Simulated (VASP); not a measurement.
# CsAl2 (Fd-3m) in VASP: further runs

CsAl2 is run at these levels: r2SCAN; tasks: single point.

All numbers are computed with VASP 6.6.1; they aren't measurements. Logs are shortened: lines on timing, memory, paths and dates and some standing lists are left out, and cuts for length are marked.

### 1 The cell of the first run

Symmetry: Fd-3m, No. 227, cubic system. The conventional cell has a = 8.479 Å, b = 8.479 Å, c = 8.479 Å, α = 90.00°, β = 90.00°, γ = 90.00°. Within 4.6 Å of Cs (site symmetry -43m) lie 12 Al at 3.52 Å and 4 Cs at 3.67 Å. Within 3.9 Å of Al (site symmetry -3m) lie 6 Al at 3.00 Å and 6 Cs at 3.52 Å.

### 2 Single point, r2SCAN

File POSCAR:

```
CsAl2
1.0
    0.0000000000      4.2392753417      4.2392753417
    4.2392753417      0.0000000000      4.2392753417
    4.2392753417      4.2392753417      0.0000000000
Cs Al
2 4
Direct
    0.0000000000      0.0000000000      0.0000000000
    0.2500000000      0.2500000000      0.2500000000
    0.6250000000      0.6250000000      0.6250000000
    0.1250000000      0.6250000000      0.6250000000
    0.6250000000      0.6250000000      0.1250000000
    0.6250000000      0.1250000000      0.6250000000
```

File INCAR.step1:

```
SYSTEM = CsAl2
PREC = Accurate
ENCUT = 520
ISMEAR = 0
SIGMA = 0.1
LREAL = .FALSE.
LASPH = .TRUE.
NELM = 60
NBANDS = 24
GGA = PE
ALGO = Normal
EDIFF = 1E-4
LWAVE = .TRUE.
LCHARG = .FALSE.
```

File INCAR.step2:

```
SYSTEM = CsAl2
PREC = Accurate
ENCUT = 520
EDIFF = 1E-7
ISMEAR = 0
SIGMA = 0.1
LREAL = .FALSE.
LASPH = .TRUE.
NELM = 60
ALGO = Normal
ISIF = 2
LWAVE = .FALSE.
LCHARG = .TRUE.
METAGGA = R2SCAN
LMIXTAU = .TRUE.
LELF = .TRUE.
LVHAR = .TRUE.
NBANDS = 24
ISTART = 1
```

File KPOINTS:

```
regular mesh
0
G
  4 4 4
  0 0 0
```

Potentials or basis: VASP PAW PBE potentials, release 64 (Cs_sv, Al).

Launch:

```sh
$ cat potpaw_PBE.64/Cs_sv/POTCAR potpaw_PBE.64/Al/POTCAR > POTCAR
$ cp INCAR.step1 INCAR
$ mpirun -np 1 vasp_std > vasp.out
$ cp INCAR.step2 INCAR
$ mpirun -np 1 vasp_std > vasp.out
```

OUTCAR:

```text
SYSTEM = CsAl2
   PREC = Accurate
   ENCUT = 520
   EDIFF = 1E-7
   ISMEAR = 0
   LREAL = .FALSE.
   LASPH = .TRUE.
   NELM = 60
   ISIF = 2
   METAGGA = R2SCAN
   ISTART = 1

 ion  position               nearest neighbor table
   1  0.000  0.000  0.000-
   2  0.250  0.250  0.250-
   3  0.625  0.625  0.625-   4 3.00   5 3.00   6 3.00   5 3.00   6 3.00   4 3.00
   4  0.125  0.625  0.625-   3 3.00   5 3.00   6 3.00   3 3.00   5 3.00   6 3.00
   5  0.625  0.625  0.125-   3 3.00   3 3.00   4 3.00   6 3.00   6 3.00   4 3.00
   6  0.625  0.125  0.625-   3 3.00   5 3.00   3 3.00   4 3.00   5 3.00   4 3.00

  LATTYP: Found a face centered cubic cell.
 ALAT       =     8.4785506834

  Lattice vectors:

 A1 = (   0.0000000000,   4.2392753417,   4.2392753417)
 A2 = (   4.2392753417,   0.0000000000,   4.2392753417)
 A3 = (   4.2392753417,   4.2392753417,   0.0000000000)

Analysis of symmetry for initial positions (statically):
=====================================================================
 Subroutine PRICEL returns:
 Original cell was already a primitive cell.

 Routine SETGRP: Setting up the symmetry group for a
 face centered cubic supercell.

 Subroutine GETGRP returns: Found 48 space group operations
 (whereof 24 operations were pure point group operations)
 out of a pool of 48 trial point group operations.

The static configuration has the point symmetry T_d .
 The point group associated with its full space group is O_h .

Analysis of symmetry for dynamics (positions and initial velocities):
=====================================================================
 Subroutine PRICEL returns:
 Original cell was already a primitive cell.

 Routine SETGRP: Setting up the symmetry group for a
 face centered cubic supercell.

 Subroutine GETGRP returns: Found 48 space group operations
 (whereof 24 operations were pure point group operations)
 out of a pool of 48 trial point group operations.

The dynamic configuration has the point symmetry T_d .
 The point group associated with its full space group is O_h .

 Subroutine INISYM returns: Found 48 space group operations
 (whereof 24 operations are pure point group operations),
 and found     1 'primitive' translations

----------------------------------------------------------------------------------------

                                     Primitive cell

  volume of cell :     152.3719

  direct lattice vectors                    reciprocal lattice vectors
     0.000000000  4.239275342  4.239275342    -0.117944686  0.117944686  0.117944686
     4.239275342  0.000000000  4.239275342     0.117944686 -0.117944686  0.117944686
     4.239275342  4.239275342  0.000000000     0.117944686  0.117944686 -0.117944686

  length of vectors
     5.995240683  5.995240683  5.995240683     0.204286189  0.204286189  0.204286189

  position of ions in fractional coordinates (direct lattice)
     0.000000000  0.000000000  0.000000000
     0.250000000  0.250000000  0.250000000
     0.625000000  0.625000000  0.625000000
     0.125000000  0.625000000  0.625000000
     0.625000000  0.625000000  0.125000000
     0.625000000  0.125000000  0.625000000

  ion indices of the primitive-cell ions
   primitive index   ion index
                 1           1
                 2           2
                 3           3
                 4           4
                 5           5
                 6           6

----------------------------------------------------------------------------------------

 KPOINTS: regular mesh

Automatic generation of k-mesh.
 Grid dimensions read from file:
 generate k-points for:    4    4    4

 Generating k-lattice:

  Cartesian coordinates                     Fractional coordinates (reciprocal lattice)
    -0.029486172  0.029486172  0.029486172     0.250000000  0.000000000  0.000000000
     0.029486172 -0.029486172  0.029486172     0.000000000  0.250000000  0.000000000
     0.029486172  0.029486172 -0.029486172     0.000000000  0.000000000  0.250000000

  Length of vectors
     0.051071547  0.051071547  0.051071547

  Shift w.r.t. Gamma in fractional coordinates (k-lattice)
     0.000000000  0.000000000  0.000000000

 Subroutine IBZKPT returns following result:
 ===========================================

 Found      8 irreducible k-points:

 Following reciprocal coordinates:
            Coordinates               Weight
  0.000000  0.000000  0.000000      1.000000
  0.250000  0.000000  0.000000      8.000000
  0.500000  0.000000  0.000000      4.000000
  0.250000  0.250000  0.000000      6.000000
  0.500000  0.250000  0.000000     24.000000
 -0.250000  0.250000  0.000000     12.000000
  0.500000  0.500000  0.000000      3.000000
 -0.250000  0.500000  0.250000      6.000000
   k-points           NKPTS =      8   k-points in BZ     NKDIM =      8   number of bands    NBANDS=     24
   number of dos      NEDOS =    301   number of ions     NIONS =      6
   total plane-waves  NPLWV = 110592
   dimension x,y,z NGX =    48 NGY =   48 NGZ =   48
   dimension x,y,z NGXF=    96 NGYF=   96 NGZF=   96
   ions per type =               2   4
   NGX,Y,Z   is equivalent  to a cutoff of  13.31, 13.31, 13.31 a.u.
   NGXF,Y,Z  is equivalent  to a cutoff of  26.62, 26.62, 26.62 a.u.
 SYSTEM =  CsAl2
   PREC   = accura    normal or accurate (medium, high low for compatibility)
   ISTART =      1    job   : 0-new  1-cont  2-samecut
   ICHARG =      0    charge: 1-file 2-atom 10-const
   ISPIN  =      1    spin polarized calculation?
   LNONCOLLINEAR =      F non collinear calculations
   LSORBIT =      F    spin-orbit coupling
   LASPH  =      T    aspherical Exc in radial PAW
   ENCUT  =  520.0 eV  38.22 Ry    6.18 a.u.  11.15 11.15 11.15*2*pi/ulx,y,z
   NELM   =     60;   NELMIN=  2; NELMDL=  0     # of ELM steps
   EDIFF  = 0.1E-06   stopping-criterion for ELM
   LREAL  =      F    real-space projection
   EDIFFG = 0.1E-05   stopping-criterion for IOM
   NSW    =      0    number of steps for IOM
   IBRION =     -1    ionic relax: 0-MD 1-quasi-New 2-CG
   NFREE  =      0    steps in history (QN), initial steepest desc. (CG)
   ISIF   =      2    stress and relaxation
   ISYM   =      2    0-nonsym 1-usesym 2-fastsym
   POTIM  = 0.5000    time-step for ionic-motion
   TEBEG  =    0.0;   TEEND  =   0.0 temperature during run
   PSTRESS=    0.0 pullay stress
   NELECT =      30.0000    total number of electrons
   NUPDOWN=      -1.0000    fix difference up-down
   EMIN   =  10.00;   EMAX   =-10.00  energy-range for DOS
   EFERMI =   0.00;   METHOD = LEGACY
   ISMEAR =     0;   SIGMA  =   0.10  broadening in eV -4-tet -1-fermi 0-gaus
   EFERMI_NEDOS =   21; number of points for ismear=-14 and -15
   IALGO  =     38    algorithm
   IMIX   =      4    mixing-type and parameters
     AMIX     =   0.40;   BMIX     =  1.00
     AMIX_MAG =   1.60;   BMIX_MAG =  1.00
  volume/ion in A,a.u.               =      25.40       171.38
  Fermi-wavevector in a.u.,A,eV,Ry     =   0.952387  1.799751 12.341051  0.907042
  Thomas-Fermi vector in A             =   2.080946
   LORBIT       =      0    0 simple, 1 ext, 2 COOP (PROOUT), +10 PAW based schemes
   METAGGA = R2SCAN    functional components
   LHFCALC =     F    Hartree Fock is set to
   AEXX    =    0.0000 exact exchange contribution
   IVDW    =     0    specifies the selected vdW correction
   LEPSILON=     F    determine dielectric tensor
   LRPA    =     F    only Hartree local field effects (RPA)
 non-spin polarized calculation
 Gauss-broadening in eV      SIGMA  =   0.10
  energy-cutoff  :      520.00
  volume of cell :      152.37
 maximum number of plane-waves:      4128
 NGX is ok and might be reduce to    48

 number of electron      29.9999998 magnetization

 Free energy of the ion-electron system (eV)
  ---------------------------------------------------
  ext. energy  EPLUGINS =         0.00000000
  ---------------------------------------------------
  free energy    TOTEN  =       -73.86858884 eV

  energy without entropy =      -73.82880444  energy(sigma->0) =      -73.84869664

 E-fermi :   4.7864     XC(G=0):  -9.9637

 val. band max:        4.7478411286   @ k =   0.5000   0.2500   0.0000
 cond. band min:       4.8433581828   @ k =   0.2500   0.2500   0.0000
 fundamental gap:      0.0955170542
 Fermi energy:         4.7864250351

 k-point     1 :       0.0000    0.0000    0.0000
  band No.  band energies     occupation
      1     -18.0628      2.00000
      2     -17.5465      2.00000
      3      -5.0060      2.00000
      4      -5.0060      2.00000
      5      -5.0060      2.00000
      6      -4.2691      2.00000
[... 16 lines left out ...]
     23      11.4675      0.00000
     24      11.4675      0.00000

 k-point     2 :       0.2500    0.0000    0.0000
  band No.  band energies     occupation
      1     -18.0094      2.00000
      2     -17.6022      2.00000
      3      -5.3423      2.00000
      4      -5.1273      2.00000
      5      -5.1273      2.00000
      6      -4.2940      2.00000
[... 16 lines left out ...]
     23      10.6746      0.00000
     24      10.6746      0.00000

 k-point     3 :       0.5000    0.0000    0.0000
  band No.  band energies     occupation
      1     -17.9348      2.00000
      2     -17.6789      2.00000
      3      -5.6636      2.00000
      4      -5.2192      2.00000
      5      -5.2192      2.00000
      6      -4.0517      2.00000
[... 16 lines left out ...]
     23       9.7757      0.00000
     24       9.7757      0.00000

 k-point     4 :       0.2500    0.2500    0.0000
  band No.  band energies     occupation
      1     -17.9882      2.00000
      2     -17.6241      2.00000
      3      -5.2886      2.00000
      4      -5.2886      2.00000
      5      -4.9389      2.00000
      6      -4.7793      2.00000
[... 16 lines left out ...]
     23       9.8526      0.00000
     24      10.3392      0.00000

 k-point     5 :       0.5000    0.2500    0.0000
  band No.  band energies     occupation
      1     -17.8979      2.00000
      2     -17.7166      2.00000
      3      -5.6639      2.00000
      4      -5.3643      2.00000
      5      -5.0049      2.00000
      6      -4.5306      2.00000
[... 16 lines left out ...]
     23       9.1987      0.00000
     24      10.1705      0.00000

 k-point     6 :      -0.2500    0.2500    0.0000
  band No.  band energies     occupation
      1     -17.9353      2.00000
      2     -17.6785      2.00000
      3      -5.6658      2.00000
      4      -5.2272      2.00000
      5      -5.0806      2.00000
      6      -4.3787      2.00000
[... 16 lines left out ...]
     23       9.8084      0.00000
     24      10.1168      0.00000

 k-point     7 :       0.5000    0.5000    0.0000
  band No.  band energies     occupation
      1     -17.8076      2.00000
      2     -17.8076      2.00000
      3      -5.4830      2.00000
      4      -5.4830      2.00000
      5      -4.9368      2.00000
      6      -4.9368      2.00000
[... 16 lines left out ...]
     23      10.2631      0.00000
     24      10.2631      0.00000

 k-point     8 :      -0.2500    0.5000    0.2500
  band No.  band energies     occupation
      1     -17.8076      2.00000
      2     -17.8076      2.00000
      3      -5.6108      2.00000
      4      -5.6108      2.00000
      5      -4.7145      2.00000
      6      -4.7145      2.00000
[... 16 lines left out ...]
     23       9.5420      0.00000
     24       9.5420      0.00000

------------------------ aborting loop because EDIFF is reached ----------------------------------------

  FORCE on cell =-STRESS in cart. coord.  units (eV):
  Direction    XX          YY          ZZ          XY          YZ          ZX
  --------------------------------------------------------------------------------------
  -------------------------------------------------------------------------------------
  Total        5.2629585      5.2629585      5.2629585     -0.0000000     -0.0000000     -0.0000000
  in kB       55.3395548     55.3395548     55.3395548     -0.0000000     -0.0000000     -0.0000000
  external PRESSURE =      55.3395548 kB  Pullay stress =       0.0000000 kB

 VOLUME and BASIS-vectors are now :
 -----------------------------------------------------------------------------
  energy-cutoff  :      520.00
  volume of cell :      152.37
      direct lattice vectors                 reciprocal lattice vectors
     0.000000000  4.239275342  4.239275342    -0.117944686  0.117944686  0.117944686
     4.239275342  0.000000000  4.239275342     0.117944686 -0.117944686  0.117944686
     4.239275342  4.239275342  0.000000000     0.117944686  0.117944686 -0.117944686

 POSITION                                       TOTAL-FORCE (eV/Angst)
 -----------------------------------------------------------------------------------
      0.00000      0.00000      0.00000        -0.000000      0.000000     -0.000000
      2.11964      2.11964      2.11964         0.000000      0.000000      0.000000
      5.29909      5.29909      5.29909        -0.000000     -0.000000     -0.000000
      5.29909      3.17946      3.17946        -0.000000     -0.000000     -0.000000
      3.17946      3.17946      5.29909        -0.000000     -0.000000     -0.000000
      3.17946      5.29909      3.17946        -0.000000     -0.000000     -0.000000
 -----------------------------------------------------------------------------------
    total drift:                               -0.000000     -0.000000     -0.000000

  FREE ENERGIE OF THE ION-ELECTRON SYSTEM (eV)
  ---------------------------------------------------
  free  energy   TOTEN  =       -73.8685888424 eV

  energy  without entropy=      -73.8288044396  energy(sigma->0) =      -73.84869664
```

It took 5.9 min on 1 thread of Oxide Virtual Turin-like, shared host; peak memory 0.32 GiB.

What came out:

- Free energy: -73.8686 eV
- Pressure: 5.5 GPa
- Band gap on the k mesh: zero (bands 15 and 16 overlap by 1.69 eV)

Levels at points of the mesh, in eV from the Fermi level:
| k point | band 12 | band 13 | band 14 | band 15 | band 16 | band 17 | band 18 | band 19 |
| --- | --- | --- | --- | --- | --- | --- | --- | --- |
| (0.00, 0.00, 0.00) | -2.48 | -2.48 | -1.00 | -1.00 | -0.64 | -0.64 | -0.64 | 3.88 |
| (0.50, 0.00, 0.00) | -3.13 | -1.87 | -0.43 | -0.43 | 1.89 | 1.89 | 2.62 | 2.90 |
| (0.50, 0.50, 0.00) | -2.53 | -1.23 | -1.23 | 1.05 | 1.05 | 1.66 | 1.66 | 1.97 |

Caveat: the cell stands under pressure; the PAW data sets were made with another functional, which shifts forces and pressure a little; spin-orbit coupling is left out, which moves the levels of the heavy elements.

### 3 Single point, r2SCAN

This run uses another cell than the first one, of 29.34 Å³/atom.

POSCAR, as its differences from that of step 2:

```diff
@@ -2,5 +2,5 @@
 1.0
-    0.0000000000      4.2392753417      4.2392753417
-    4.2392753417      0.0000000000      4.2392753417
-    4.2392753417      4.2392753417      0.0000000000
+    0.0000000000      4.4483525008      4.4483525008
+    4.4483525008      0.0000000000      4.4483525008
+    4.4483525008      4.4483525008      0.0000000000
 Cs Al
```

File INCAR.step1:

```
SYSTEM = CsAl2
PREC = Accurate ; ENCUT = 520
ISMEAR = 0 ; SIGMA = 0.1
LREAL = .False. ; LASPH = .True.
NELM = 60 ; NBANDS = 24
GGA = PE ; ALGO = Normal
EDIFF = 1E-4 ; LWAVE = .True.
LCHARG = .False.
```

File INCAR.step2:

```
SYSTEM = CsAl2
PREC = Accurate ; ENCUT = 520
EDIFF = 1E-7 ; ISMEAR = 0
SIGMA = 0.1 ; LREAL = .False.
LASPH = .True. ; NELM = 60
ALGO = Normal ; ISIF = 2
LWAVE = .False. ; LCHARG = .True.
METAGGA = R2SCAN ; LMIXTAU = .True.
LELF = .True. ; LVHAR = .True.
NBANDS = 24 ; ISTART = 1
```

File KPOINTS:

```
regular mesh
0
Gamma
  4 4 4
  0 0 0
```

Potentials or basis: VASP PAW PBE potentials, release 64 (Cs_sv, Al).

Launch:

```sh
$ cat potpaw_PBE.64/Cs_sv/POTCAR potpaw_PBE.64/Al/POTCAR > POTCAR
$ cp INCAR.step1 INCAR
$ mpirun -np 1 vasp_std > vasp.out
$ cp INCAR.step2 INCAR
$ mpirun -np 1 vasp_std > vasp.out
```

Run time: 5.9 min. Hardware: 1 thread of Oxide Virtual Turin-like, shared host; peak memory 0.33 GiB.

Results (log left out):

```
Free energy            : -74.2400 eV
Pressure               : 0.1 GPa
Band gap on the k mesh : zero (bands 15 and 16 overlap by 1.86 eV)
```

Levels at points of the mesh, in eV from the Fermi level:
```
           k point  band 13  band 14  band 15  band 16  band 17  band 18
(0.00, 0.00, 0.00)    -2.60    -0.75    -0.75    -0.75    -0.75    -0.75
(0.50, 0.00, 0.00)    -1.78    -0.38    -0.38     1.66     1.66     2.41
(0.50, 0.50, 0.00)    -1.21    -1.21     1.11     1.11     1.62     1.62
```

Caveat: the PAW data sets were made with another functional, which shifts forces and pressure a little; spin-orbit coupling is left out, which moves the levels of the heavy elements.

The gap in the log of VASP goes by the Fermi energy; the results here count the filled bands.